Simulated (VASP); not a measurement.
# HfIn2Se5 (P3m1) in VASP: single point with PBE

Aim: the single point of HfIn2Se5 with PBE.

Program: VASP 6.6.1. These are calculated values, not measurements. Logs are shortened: lines on timing, memory, paths and dates and some standing lists are left out, and cuts for length are marked.

### 1 The cell of the first run

It takes space group P3m1 (No. 156, trigonal). Conventional cell: a = 3.989 Å, b = 3.989 Å, c = 17.484 Å, α = 90.00°, β = 90.00°, γ = 120.00°. Within 3.6 Å of Hf (site symmetry 3m) lie 6 Se at 2.73 to 2.74 Å. Within 3.4 Å of In (site symmetry 3m) lie 4 Se at 2.55 to 2.64 Å. In (site symmetry 3m) has 6 Se at 2.68 to 2.87 Å within 3.5 Å. Within 3.5 Å of Se (site symmetry 3m) lie 3 In at 2.64 Å. Se (site symmetry 3m) has 4 In at 2.55 to 2.87 Å within 3.4 Å. Se (site symmetry 3m) has 3 In at 2.68 Å within 3.5 Å. Se (site symmetry 3m) has 3 Hf at 2.73 Å and 3 Se at 3.74 Å within 3.8 Å. Within 3.8 Å of Se (site symmetry 3m) lie 3 Hf at 2.74 Å and 3 Se at 3.74 Å.

### 2 Single point, PBE

The input, INCAR:

```
SYSTEM = HfIn2Se5
ALGO     = Normal         ! electronic algorithm
EDIFF    = 1E-6           ! SCF threshold, eV
ENCUT    = 500            ! plane-wave cutoff, eV
GGA      = PE             ! functional
GGA_COMPAT= .FALSE.      
ISIF     = 2              ! what is computed and relaxed
ISMEAR   = 0              ! smearing method
LASPH    = .TRUE.         ! aspherical terms in the spheres
LCHARG   = .TRUE.         ! write CHGCAR
LELF     = .TRUE.         ! ELF
LREAL    = .FALSE.        ! projectors in reciprocal space
LVHAR    = .TRUE.       
LWAVE    = .FALSE.        ! write WAVECAR
NBANDS   = 43             ! bands
NELM     = 120            ! most SCF steps
PREC     = Accurate       ! precision mode
SIGMA    = 0.15           ! smearing width, eV
```

The input, KPOINTS:

```
k-points
0
G
  4 4 1
  0 0 0
```

The input, POSCAR:

```
HfIn2Se5
1.0
    3.9893347180      0.0000000000      0.0000000000
   -1.9946673590      3.4548652100      0.0000000000
    0.0000000000      0.0000000000     17.4837079477
Hf In Se
1 2 5
Direct
    0.0000000000      0.0000000000     -0.0004803656
    0.6666666667      0.3333333333      0.6231646535
    0.3333333333      0.6666666667      0.3799913229
    0.0000000000      0.0000000000      0.6974848257
    0.6666666667      0.3333333333      0.4775094754
    0.0000000000      0.0000000000      0.3013355130
    0.3333333333      0.6666666667      0.0831962757
    0.6666666667      0.3333333333      0.9147982994
```

Potentials or basis: VASP PAW PBE potentials, release 64 (Hf_pv, In_d, Se).

Launch:

```
$ cat potpaw_PBE.64/Hf_pv/POTCAR potpaw_PBE.64/In_d/POTCAR potpaw_PBE.64/Se/POTCAR > POTCAR
$ mpirun -np 1 vasp_std > vasp.out
```

OUTCAR:

```text
SYSTEM = HfIn2Se5
   EDIFF = 1E-6
   ENCUT = 500
   GGA = PE
   ISIF = 2
   ISMEAR = 0
   LASPH = .TRUE.
   LREAL = .FALSE.
   NELM = 120
   PREC = Accurate

 ion  position               nearest neighbor table
   1  0.000  0.000  1.000-   7 2.73   7 2.73   7 2.73   8 2.74   8 2.74   8 2.74
   2  0.667  0.333  0.623-   5 2.55   4 2.64   4 2.64   4 2.64
   3  0.333  0.667  0.380-   6 2.68   6 2.68   6 2.68   5 2.87   5 2.87   5 2.87
   4  0.000  0.000  0.697-   2 2.64   2 2.64   2 2.64
   5  0.667  0.333  0.478-   2 2.55   3 2.87   3 2.87   3 2.87
   6  0.000  0.000  0.301-   3 2.68   3 2.68   3 2.68
   7  0.333  0.667  0.083-   1 2.73   1 2.73   1 2.73
   8  0.667  0.333  0.915-   1 2.74   1 2.74   1 2.74

  LATTYP: Found a hexagonal cell.
 ALAT       =     3.9893347180
 C/A-ratio  =     4.3826124363

  Lattice vectors:

 A1 = (   3.9893347180,   0.0000000000,   0.0000000000)
 A2 = (  -1.9946673590,   3.4548652100,   0.0000000000)
 A3 = (   0.0000000000,   0.0000000000,  17.4837079477)

Analysis of symmetry for initial positions (statically):
=====================================================================
 Subroutine PRICEL returns:
 Original cell was already a primitive cell.

 Routine SETGRP: Setting up the symmetry group for a
 hexagonal supercell.

 Subroutine GETGRP returns: Found  6 space group operations
 (whereof  6 operations were pure point group operations)
 out of a pool of 24 trial point group operations.

The static configuration has the point symmetry C_3v.

Analysis of symmetry for dynamics (positions and initial velocities):
=====================================================================
 Subroutine PRICEL returns:
 Original cell was already a primitive cell.

 Routine SETGRP: Setting up the symmetry group for a
 hexagonal supercell.

 Subroutine GETGRP returns: Found  6 space group operations
 (whereof  6 operations were pure point group operations)
 out of a pool of 24 trial point group operations.

The dynamic configuration has the point symmetry C_3v.

 Subroutine INISYM returns: Found  6 space group operations
 (whereof  6 operations are pure point group operations),
 and found     1 'primitive' translations

----------------------------------------------------------------------------------------

                                     Primitive cell

  volume of cell :     240.9712

  direct lattice vectors                    reciprocal lattice vectors
[... 83 lines left out ...]
   NFREE  =      0    steps in history (QN), initial steepest desc. (CG)
   ISIF   =      2    stress and relaxation
   ISYM   =      2    0-nonsym 1-usesym 2-fastsym
   POTIM  = 0.5000    time-step for ionic-motion
   TEBEG  =    0.0;   TEEND  =   0.0 temperature during run
   PSTRESS=    0.0 pullay stress
   NELECT =      66.0000    total number of electrons
   NUPDOWN=      -1.0000    fix difference up-down
   EMIN   =  10.00;   EMAX   =-10.00  energy-range for DOS
   EFERMI =   0.00;   METHOD = LEGACY
   ISMEAR =     0;   SIGMA  =   0.15  broadening in eV -4-tet -1-fermi 0-gaus
   EFERMI_NEDOS =   21; number of points for ismear=-14 and -15
   IALGO  =     38    algorithm
   IMIX   =      4    mixing-type and parameters
     AMIX     =   0.40;   BMIX     =  1.00
     AMIX_MAG =   1.60;   BMIX_MAG =  1.00
  volume/ion in A,a.u.               =      30.12       203.27
  Fermi-wavevector in a.u.,A,eV,Ry     =   1.063166  2.009093 15.378965  1.130322
  Thomas-Fermi vector in A             =   2.198642
   LORBIT       =      0    0 simple, 1 ext, 2 COOP (PROOUT), +10 PAW based schemes
   GGA     = PE    functional components
   LHFCALC =     F    Hartree Fock is set to
   AEXX    =    0.0000 exact exchange contribution
   IVDW    =     0    specifies the selected vdW correction
   LEPSILON=     F    determine dielectric tensor
   LRPA    =     F    only Hartree local field effects (RPA)
 non-spin polarized calculation
 Gauss-broadening in eV      SIGMA  =   0.15
  energy-cutoff  :      500.00
  volume of cell :      240.97
 maximum number of plane-waves:      6177
 NGX is ok and might be reduce to    30
   NGX = 15   NGY = 15   NGZ = 63

 number of electron      66.0000000 magnetization

 Free energy of the ion-electron system (eV)
  ---------------------------------------------------
  ext. energy  EPLUGINS =         0.00000000
  ---------------------------------------------------
  free energy    TOTEN  =       -38.74367030 eV

  energy without entropy =      -38.74364383  energy(sigma->0) =      -38.74365707

 E-fermi :   2.8663     XC(G=0):  -8.5796

 val. band max:        2.4479560427   @ k =   0.0000   0.0000   0.0000
 cond. band min:       3.2665485298   @ k =   0.5000   0.0000   0.0000
 fundamental gap:      0.8185924871
 Fermi energy:         2.8663381072

 k-point     1 :       0.0000    0.0000    0.0000
  band No.  band energies     occupation
      1     -29.3041      2.00000
      2     -29.2075      2.00000
      3     -29.2075      2.00000
      4     -12.3083      2.00000
      5     -12.1870      2.00000
      6     -12.1870      2.00000
[... 173 lines left out ...]
     42       7.4206      0.00000
     43       8.2401      0.00000

------------------------ aborting loop because EDIFF is reached ----------------------------------------

  FORCE on cell =-STRESS in cart. coord.  units (eV):
  Direction    XX          YY          ZZ          XY          YZ          ZX
  --------------------------------------------------------------------------------------
  -------------------------------------------------------------------------------------
  Total       -0.1918246     -0.1918246     -0.0798659      0.0000000      0.0000000      0.0000000
  in kB       -1.2754098     -1.2754098     -0.5310152      0.0000000      0.0000000      0.0000000
  external PRESSURE =      -1.0272782 kB  Pullay stress =       0.0000000 kB

 VOLUME and BASIS-vectors are now :
 -----------------------------------------------------------------------------
  energy-cutoff  :      500.00
  volume of cell :      240.97
      direct lattice vectors                 reciprocal lattice vectors
     3.989334718  0.000000000  0.000000000     0.250668362  0.144723446  0.000000000
    -1.994667359  3.454865210  0.000000000     0.000000000  0.289446893  0.000000000
     0.000000000  0.000000000 17.483707948     0.000000000  0.000000000  0.057196105

 POSITION                                       TOTAL-FORCE (eV/Angst)
 -----------------------------------------------------------------------------------
      0.00000      0.00000     17.47531         0.000000      0.000000      0.015523
      1.99467      1.15162     10.89523         0.000000      0.000000     -0.016834
     -0.00000      2.30324      6.64366        -0.000000      0.000000      0.012117
      0.00000      0.00000     12.19462         0.000000      0.000000      0.017296
      1.99467      1.15162      8.34864         0.000000      0.000000     -0.009179
      0.00000      0.00000      5.26846        -0.000000     -0.000000     -0.002991
     -0.00000      2.30324      1.45458        -0.000000     -0.000000     -0.052120
      1.99467      1.15162     15.99407        -0.000000      0.000000      0.036188
 -----------------------------------------------------------------------------------
    total drift:                               -0.000000      0.000000      0.000392

  FREE ENERGIE OF THE ION-ELECTRON SYSTEM (eV)
  ---------------------------------------------------
  free  energy   TOTEN  =       -38.7436703018 eV

  energy  without entropy=      -38.7436438346  energy(sigma->0) =      -38.74365707
```

OSZICAR:

```text
N       E                     dE             d eps       ncg     rms          rms(c)
DAV:   1     0.563565593882E+03    0.56357E+03   -0.28017E+04   344   0.144E+03
DAV:   2     0.389039823686E+02   -0.52466E+03   -0.49986E+03   376   0.366E+02
DAV:   3    -0.371472650167E+02   -0.76051E+02   -0.73535E+02   445   0.147E+02
DAV:   4    -0.412304650906E+02   -0.40832E+01   -0.40492E+01   416   0.359E+01
DAV:   5    -0.414026698226E+02   -0.17220E+00   -0.17200E+00   480   0.767E+00    0.395E+01
DAV:   6    -0.388417926863E+02    0.25609E+01   -0.53308E+00   397   0.200E+01    0.288E+01
DAV:   7    -0.389621718097E+02   -0.12038E+00   -0.37746E+00   496   0.126E+01    0.407E+00
DAV:   8    -0.387483936795E+02    0.21378E+00   -0.10118E+00   434   0.767E+00    0.335E+00
DAV:   9    -0.387440915525E+02    0.43021E-02   -0.15415E-01   472   0.189E+00    0.198E+00
DAV:  10    -0.387439633480E+02    0.12820E-03   -0.20385E-02   453   0.748E-01    0.956E-01
DAV:  11    -0.387438363032E+02    0.12704E-03   -0.20761E-03   512   0.218E-01    0.518E-01
DAV:  12    -0.387436924005E+02    0.14390E-03   -0.50460E-04   469   0.150E-01    0.198E-01
DAV:  13    -0.387436878400E+02    0.45605E-05   -0.34189E-04   456   0.885E-02    0.314E-02
DAV:  14    -0.387436825045E+02    0.53355E-05   -0.41197E-05   464   0.286E-02    0.341E-02
DAV:  15    -0.387436749398E+02    0.75647E-05   -0.91126E-06   432   0.168E-02    0.193E-02
DAV:  16    -0.387436710683E+02    0.38715E-05   -0.68547E-06   416   0.153E-02    0.748E-03
DAV:  17    -0.387436703018E+02    0.76644E-06   -0.44289E-06   408   0.888E-03
   1 F= -.38743670E+02 E0= -.38743657E+02  d E =-.264673E-04
```

Wall time 1.8 min (1 thread of Intel Xeon (Emerald Rapids), shared host); peak memory 0.34 GiB.

What came out:

```yaml
Free_energy: -38.7437 eV
Pressure: -0.1 GPa
Largest_force: 0.052 eV/Å
Band_gap_on_the_k_mesh: 0.82 eV (least direct gap 0.94 eV)
```

Forces on the atoms (eV/Å):
```
Hf   0.000  0.000  0.016
In   0.000  0.000 -0.017
In   0.000  0.000  0.012
Se   0.000  0.000  0.017
Se   0.000  0.000 -0.009
Se   0.000  0.000 -0.003
Se   0.000  0.000 -0.052
Se   0.000  0.000  0.036
```

Caveat: the k points lie up to 0.45 Å⁻¹ apart; spin-orbit coupling is left out, which moves the levels of the heavy elements; this functional lacks dispersion, which binds layers or chains, so the pressure and a relaxed spacing across them are unreliable. A k mesh can miss the band edges.
